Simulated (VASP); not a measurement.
# MgO2 (P4/mmm) in VASP: relaxation of cell and atoms with PBE

Aim: the relaxation of cell and atoms of MgO2 with PBE.

Program: VASP 6.6.1. These are calculated values, not measurements. Logs are shortened: lines on timing, memory, paths and dates and some standing lists are left out, and cuts for length are marked.

**1. The cell of the first run**

Symmetry: P4/mmm, No. 123, tetragonal system. The conventional cell has a = 3.538 Å, b = 3.538 Å, c = 3.632 Å, α = 90.00°, β = 90.00°, γ = 90.00°. Within 2.4 Å of Mg (site symmetry 4/mmm) lie 2 O at 1.82 Å. O (site symmetry 4/mmm) has 2 Mg at 1.82 Å within 2.4 Å. O (site symmetry 4/mmm) has 4 O at 2.50 Å and 8 Mg at 3.09 Å within 3.3 Å.

The cell was generated, and may not be a known phase.

**2. Relaxation of cell and atoms, PBE, collinear spin, ferromagnetic start**

File INCAR:

```
  PREC = Accurate
  ENCUT = 600
  EDIFF = 1E-6
  ISMEAR = 0
  SIGMA = 0.1
  LREAL = False
  LASPH = True
  NELM = 150
  ALGO = Normal
  ISIF = 3
  LWAVE = False
  LCHARG = False
  ISPIN = 2
  MAGMOM = 0 1.02 1.02
  LORBIT = 11
  GGA = PE
  IBRION = 2
  NSW = 100
  EDIFFG = -0.01
  KPAR = 4
```

File KPOINTS:

```
Automatic mesh
0
Gamma
  14 14 12
```

File POSCAR:

```
MgO2
1.0
    3.5381494746      0.0000000000      0.0000000000
    0.0000000000      3.5381494746      0.0000000000
    0.0000000000      0.0000000000      3.6320130027
Mg O
1 2
Direct
    0.5000000000      0.5000000000      0.0000000000
    0.5000000000      0.5000000000      0.5000000000
    0.0000000000      0.0000000000      0.5000000000
```

Potentials or basis: VASP PAW PBE potentials, release 64 (Mg, O).

Command:

```bash
$ cat potpaw_PBE.64/Mg/POTCAR potpaw_PBE.64/O/POTCAR > POTCAR
$ mpirun -np 4 vasp_std > vasp.out
```

OUTCAR:

```text
PREC = Accurate
   ENCUT = 600
   EDIFF = 1E-6
   ISMEAR = 0
   LREAL = False
   LASPH = True
   NELM = 150
   ISIF = 3
   ISPIN = 2
   LORBIT = 11
   GGA = PE
   IBRION = 2
   NSW = 100
   EDIFFG = -0.01

 ion  position               nearest neighbor table
   1  0.500  0.500  0.000-   2 1.82   2 1.82
   2  0.500  0.500  0.500-   1 1.82   1 1.82
   3  0.000  0.000  0.500-

  LATTYP: Found a simple tetragonal cell.
 ALAT       =     3.5381494746
 C/A-ratio  =     1.0265289889

  Lattice vectors:

 A1 = (   3.5381494746,   0.0000000000,   0.0000000000)
 A2 = (   0.0000000000,   3.5381494746,   0.0000000000)
 A3 = (   0.0000000000,   0.0000000000,   3.6320130027)

Analysis of symmetry for initial positions (statically):
=====================================================================
 Subroutine PRICEL returns:
 Original cell was already a primitive cell.

 Routine SETGRP: Setting up the symmetry group for a
 simple tetragonal supercell.

 Subroutine GETGRP returns: Found 16 space group operations
 (whereof 16 operations were pure point group operations)
 out of a pool of 16 trial point group operations.

The static configuration has the point symmetry D_4h.

Analysis of symmetry for dynamics (positions and initial velocities):
=====================================================================
 Subroutine PRICEL returns:
 Original cell was already a primitive cell.

 Routine SETGRP: Setting up the symmetry group for a
 simple tetragonal supercell.

 Subroutine GETGRP returns: Found 16 space group operations
 (whereof 16 operations were pure point group operations)
 out of a pool of 16 trial point group operations.

The dynamic configuration has the point symmetry D_4h.

Analysis of structural, dynamic, and magnetic symmetry:
=====================================================================
 Subroutine PRICEL returns:
 Original cell was already a primitive cell.

 Routine SETGRP: Setting up the symmetry group for a
 simple tetragonal supercell.

 Subroutine GETGRP returns: Found 16 space group operations
 (whereof 16 operations were pure point group operations)
 out of a pool of 16 trial point group operations.

The overall configuration has the point symmetry D_4h.

 Subroutine INISYM returns: Found 16 space group operations
 (whereof 16 operations are pure point group operations),
 and found     1 'primitive' translations

----------------------------------------------------------------------------------------

                                     Primitive cell

  volume of cell :      45.4674

  direct lattice vectors                    reciprocal lattice vectors
     3.538149475  0.000000000  0.000000000     0.282633622  0.000000000  0.000000000
     0.000000000  3.538149475  0.000000000     0.000000000  0.282633622  0.000000000
     0.000000000  0.000000000  3.632013003     0.000000000  0.000000000  0.275329411

  length of vectors
     3.538149475  3.538149475  3.632013003     0.282633622  0.282633622  0.275329411

  position of ions in fractional coordinates (direct lattice)
     0.500000000  0.500000000  0.000000000
     0.500000000  0.500000000  0.500000000
     0.000000000  0.000000000  0.500000000

  ion indices of the primitive-cell ions
   primitive index   ion index
                 1           1
                 2           2
                 3           3

----------------------------------------------------------------------------------------

 KPOINTS: Automatic mesh

Automatic generation of k-mesh.
 Grid dimensions read from file:
 generate k-points for:   14   14   12

 Generating k-lattice:

  Cartesian coordinates                     Fractional coordinates (reciprocal lattice)
     0.020188116  0.000000000  0.000000000     0.071428571  0.000000000  0.000000000
     0.000000000  0.020188116  0.000000000     0.000000000  0.071428571  0.000000000
     0.000000000  0.000000000  0.022944118     0.000000000  0.000000000  0.083333333

  Length of vectors
     0.020188116  0.020188116  0.022944118

  Shift w.r.t. Gamma in fractional coordinates (k-lattice)
     0.000000000  0.000000000  0.000000000

 Subroutine IBZKPT returns following result:
 ===========================================

 Found    252 irreducible k-points:

 Following reciprocal coordinates:
            Coordinates               Weight
  0.000000  0.000000  0.000000      1.000000
  0.071429  0.000000  0.000000      4.000000
  0.142857  0.000000  0.000000      4.000000
  0.214286  0.000000  0.000000      4.000000
  0.285714  0.000000  0.000000      4.000000
  0.357143  0.000000  0.000000      4.000000
[... 16 lines left out ...]
  0.285714  0.214286  0.000000      8.000000
  0.357143  0.214286  0.000000      8.000000
 [... further k-points ...]
   k-points           NKPTS =    252   k-points in BZ     NKDIM =    252   number of bands    NBANDS=     12
   number of dos      NEDOS =    301   number of ions     NIONS =      3
   total plane-waves  NPLWV =  23520
   dimension x,y,z NGX =    28 NGY =   28 NGZ =   30
   dimension x,y,z NGXF=    56 NGYF=   56 NGZF=   60
   ions per type =               1   2
   NGX,Y,Z   is equivalent  to a cutoff of  13.16, 13.16, 13.73 a.u.
   NGXF,Y,Z  is equivalent  to a cutoff of  26.31, 26.31, 27.46 a.u.
 SYSTEM =  unknown system
   PREC   = accura    normal or accurate (medium, high low for compatibility)
   ISTART =      0    job   : 0-new  1-cont  2-samecut
   ICHARG =      2    charge: 1-file 2-atom 10-const
   ISPIN  =      2    spin polarized calculation?
   LNONCOLLINEAR =      F non collinear calculations
   LSORBIT =      F    spin-orbit coupling
   LASPH  =      T    aspherical Exc in radial PAW
   ENCUT  =  600.0 eV  44.10 Ry    6.64 a.u.   7.07  7.07  7.25*2*pi/ulx,y,z
   NELM   =    150;   NELMIN=  2; NELMDL= -5     # of ELM steps
   EDIFF  = 0.1E-05   stopping-criterion for ELM
   LREAL  =      F    real-space projection
   EDIFFG = -.1E-01   stopping-criterion for IOM
   NSW    =    100    number of steps for IOM
   IBRION =      2    ionic relax: 0-MD 1-quasi-New 2-CG
   NFREE  =      1    steps in history (QN), initial steepest desc. (CG)
   ISIF   =      3    stress and relaxation
   ISYM   =      2    0-nonsym 1-usesym 2-fastsym
   POTIM  = 0.5000    time-step for ionic-motion
   TEBEG  =    0.0;   TEEND  =   0.0 temperature during run
   PSTRESS=    0.0 pullay stress
   NELECT =      14.0000    total number of electrons
   NUPDOWN=      -1.0000    fix difference up-down
   EMIN   =  10.00;   EMAX   =-10.00  energy-range for DOS
   EFERMI =   0.00;   METHOD = LEGACY
   ISMEAR =     0;   SIGMA  =   0.10  broadening in eV -4-tet -1-fermi 0-gaus
   EFERMI_NEDOS =   21; number of points for ismear=-14 and -15
   IALGO  =     38    algorithm
   IMIX   =      4    mixing-type and parameters
     AMIX     =   0.40;   BMIX     =  1.00
     AMIX_MAG =   1.60;   BMIX_MAG =  1.00
  volume/ion in A,a.u.               =      15.16       102.28
  Fermi-wavevector in a.u.,A,eV,Ry     =   1.105480  2.089054 16.627493  1.222086
  Thomas-Fermi vector in A             =   2.241968
   LORBIT       =     11    0 simple, 1 ext, 2 COOP (PROOUT), +10 PAW based schemes
   GGA     = PE    functional components
   LHFCALC =     F    Hartree Fock is set to
   AEXX    =    0.0000 exact exchange contribution
   IVDW    =     0    specifies the selected vdW correction
   LEPSILON=     F    determine dielectric tensor
   LRPA    =     F    only Hartree local field effects (RPA)
 conjugate gradient relaxation of ions
 spin polarized calculation
 Gauss-broadening in eV      SIGMA  =   0.10
  energy-cutoff  :      600.00
  volume of cell :       45.47
 maximum number of plane-waves:      1540
   NGX = 15   NGY = 15   NGZ = 15

--------------------------------------- Ionic step        1  -------------------------------------------

 number of electron      14.0000003 magnetization       1.9558349

 Free energy of the ion-electron system (eV)
  ---------------------------------------------------
  ext. energy  EPLUGINS =         0.00000000
  ---------------------------------------------------
  free energy    TOTEN  =       -12.41233410 eV

  energy without entropy =      -12.40903446  energy(sigma->0) =      -12.41068428

------------------------ aborting loop because EDIFF is reached ----------------------------------------

  FORCE on cell =-STRESS in cart. coord.  units (eV):
  Direction    XX          YY          ZZ          XY          YZ          ZX
  --------------------------------------------------------------------------------------
  -------------------------------------------------------------------------------------
  Total        0.1022588      0.1022588     -0.0573094      0.0000000      0.0000000      0.0000000
  in kB        3.6033917      3.6033917     -2.0194680      0.0000000      0.0000000      0.0000000
  external PRESSURE =       1.7291051 kB  Pullay stress =       0.0000000 kB
[... 207 lines left out ...]
  energy  without entropy=      -12.4102884483  energy(sigma->0) =      -12.41159372

--------------------------------------- Ionic step        7  -------------------------------------------

 number of electron      14.0000005 magnetization       1.9702839

 Free energy of the ion-electron system (eV)
  ---------------------------------------------------
  ext. energy  EPLUGINS =         0.00000000
  ---------------------------------------------------
  free energy    TOTEN  =       -12.41290829 eV

  energy without entropy =      -12.41025576  energy(sigma->0) =      -12.41158203

 E-fermi :  -0.1508     XC(G=0):  -8.5292

 val. band max:       -0.1643001536   @ k =   0.0000   0.0000   0.0000
 cond. band min:      -0.1276576375   @ k =   0.3571   0.0714   0.0000
 fundamental gap:      0.0366425161
 Fermi energy:        -0.1508126709

 spin component 1

 k-point     1 :       0.0000    0.0000    0.0000
  band No.  band energies     occupation
      1     -17.9556      1.00000
      2     -16.1676      1.00000
      3      -3.3606      1.00000
      4      -3.3606      1.00000
      5      -3.0130      1.00000
      6      -1.0720      1.00000
      7      -0.5006      1.00000
      8      -0.5006      1.00000
      9       1.6095      0.00000
     10       8.8252      0.00000
     11      12.2033      0.00000
     12      12.2033      0.00000
[... 331 lines left out ...]
 k-point    24 :       0.3571    0.2143    0.0000
  band No.  band energies     occupation
      1     -17.3807      1.00000
      2     -16.7157      1.00000
      3      -3.9291      1.00000
      4      -3.1897      1.00000
      5      -2.6187      1.00000
      6      -1.4631      1.00000
      7      -1.3630      1.00000
      8      -0.5126      1.00000
      9       4.0199      0.00000
     10       6.8928      0.00000
     11      10.1580      0.00000
     12      12.6748      0.00000

 [... further k-points ...]

 spin component 2

 k-point     1 :       0.0000    0.0000    0.0000
  band No.  band energies     occupation
      1     -16.5195      1.00000
      2     -14.2630      1.00000
      3      -2.5665      1.00000
      4      -1.5159      1.00000
      5      -1.5159      1.00000
      6      -0.1643      0.57564
      7       1.6604      0.00000
      8       1.7595      0.00000
      9       1.7595      0.00000
     10       8.7702      0.00000
     11      12.4133      0.00000
     12      12.4133      0.00000
[... 331 lines left out ...]
 k-point    24 :       0.3571    0.2143    0.0000
  band No.  band energies     occupation
      1     -16.0369      1.00000
      2     -14.7149      1.00000
      3      -2.2967      1.00000
      4      -2.2147      1.00000
      5      -1.5138      1.00000
      6      -0.4057      0.99984
      7       0.5922      0.00000
      8       1.7349      0.00000
      9       4.3388      0.00000
     10       7.1551      0.00000
     11      10.3156      0.00000
     12      12.8421      0.00000

 [... further k-points ...]
[... 5 lines left out ...]
  --------------------------------------------------------------------------------------
  -------------------------------------------------------------------------------------
  Total       -0.0017675     -0.0017675     -0.0077107      0.0000000     -0.0000000      0.0000000
  in kB       -0.0615696     -0.0615696     -0.2685976      0.0000000     -0.0000000      0.0000000
  external PRESSURE =      -0.1305789 kB  Pullay stress =       0.0000000 kB
[... 18 lines left out ...]
  FREE ENERGIE OF THE ION-ELECTRON SYSTEM (eV)
  ---------------------------------------------------
  free  energy   TOTEN  =       -12.4129082922 eV

  energy  without entropy=      -12.4102557597  energy(sigma->0) =      -12.41158203

 reached required accuracy - stopping structural energy minimisation

 total charge

# of ion       s       p       d       tot
------------------------------------------
    1        0.163   0.173   0.067   0.403
    2        1.574   3.391   0.000   4.965
    3        1.611   3.043   0.000   4.654
--------------------------------------------------
tot          3.348   6.608   0.067  10.023

 magnetization (x)

# of ion       s       p       d       tot
------------------------------------------
    1       -0.006  -0.006   0.001  -0.011
    2        0.014   0.525   0.000   0.539
    3        0.016   1.148   0.000   1.164
--------------------------------------------------
tot          0.024   1.666   0.001   1.691
```

It took 2 min on 4 MPI ranks of Oxide Virtual Turin-like, shared host; peak memory 0.37 GiB.

What came out:

```yaml
Free_energy: -12.4129 eV
Relaxed_volume: 15.33 Å³/atom
Relaxed_cell: a = 3.559 Å, b = 3.559 Å, c = 3.632 Å, α = 90.00°, β = 90.00°, γ = 90.00°
Space_group_after_relaxing_to_0.1_Å: P4/mmm (No. 123)
Energy_gained_by_relaxing: 0.2 meV/atom
Ionic_steps: 7
Pressure_after_relaxing: 0.0 GPa
Band_gap_on_the_k_mesh: zero (filled and empty bands overlap)
Net_moment: 1.97 μB per cell
Site_moments: Mg -0.01; O +0.54, +1.16 μB
Valence_electrons_inside_the_program's_atomic_spheres: Mg 0.40; O 4.96, 4.65
```

Step by step:
```
step  energy change (eV)  largest force (eV/Å)  pressure (GPa)  volume (Å³)
   1              0.0000                0.0000            0.17        45.47
   2             -0.0003                0.0000            0.26        45.57
   3             -0.0003                0.0000            0.36        45.70
   4             -0.0003                0.0000            0.32        45.65
   5             -0.0005                0.0000            0.22        45.76
   6             -0.0006                0.0000           -0.05        46.05
   7             -0.0006                0.0000           -0.01        45.99
```

Final structure:
```
CELL_PARAMETERS angstrom
3.55884 0.00000 0.00000
0.00000 3.55884 0.00000
0.00000 0.00000 3.63151
ATOMIC_POSITIONS crystal
Mg 0.50000 0.50000 0.00000
O 0.50000 0.50000 0.50000
O 0.00000 0.00000 0.50000
```

Levels at points of the mesh, in eV from the Fermi level:
Spin up:
```tsv
k point	band 6	band 7	band 8	band 9	band 10	band 11
(0.00, 0.00, 0.00)	-0.92	-0.35	-0.35	1.76	8.98	12.35
(0.50, 0.00, 0.00)	-2.06	-1.45	-1.31	4.82	5.27	13.79
(0.50, 0.50, 0.00)	-1.20	-0.04	-0.04	7.22	7.22	8.21
(0.00, 0.00, 0.50)	-1.49	-0.36	-0.36	4.85	9.78	10.50
(0.50, 0.00, 0.50)	-2.25	-1.83	-1.43	5.67	5.80	12.44
(0.50, 0.50, 0.50)	-1.90	-0.04	-0.04	5.40	5.40	10.28
```
Spin down:
```tsv
k point	band 3	band 4	band 5	band 6	band 7	band 8	band 9	band 10
(0.00, 0.00, 0.00)	-2.42	-1.37	-1.37	-0.01	1.81	1.91	1.91	8.92
(0.50, 0.00, 0.00)	-2.05	-1.05	-0.34	-0.34	-0.31	0.52	5.32	5.48
(0.50, 0.50, 0.00)	-2.80	-2.80	-1.94	-0.21	2.31	2.31	7.53	7.53
(0.00, 0.00, 0.50)	-4.17	-1.24	-1.24	-0.76	1.92	1.92	5.10	10.16
(0.50, 0.00, 0.50)	-3.25	-1.53	-0.72	-0.26	0.16	0.65	5.65	5.95
(0.50, 0.50, 0.50)	-2.94	-2.43	-2.43	-1.07	2.31	2.31	5.26	5.26
```

Caveat: semilocal functionals underestimate gaps, and a narrow one can read as zero.

The gap in the log of VASP goes by the Fermi energy; the results here count the filled bands.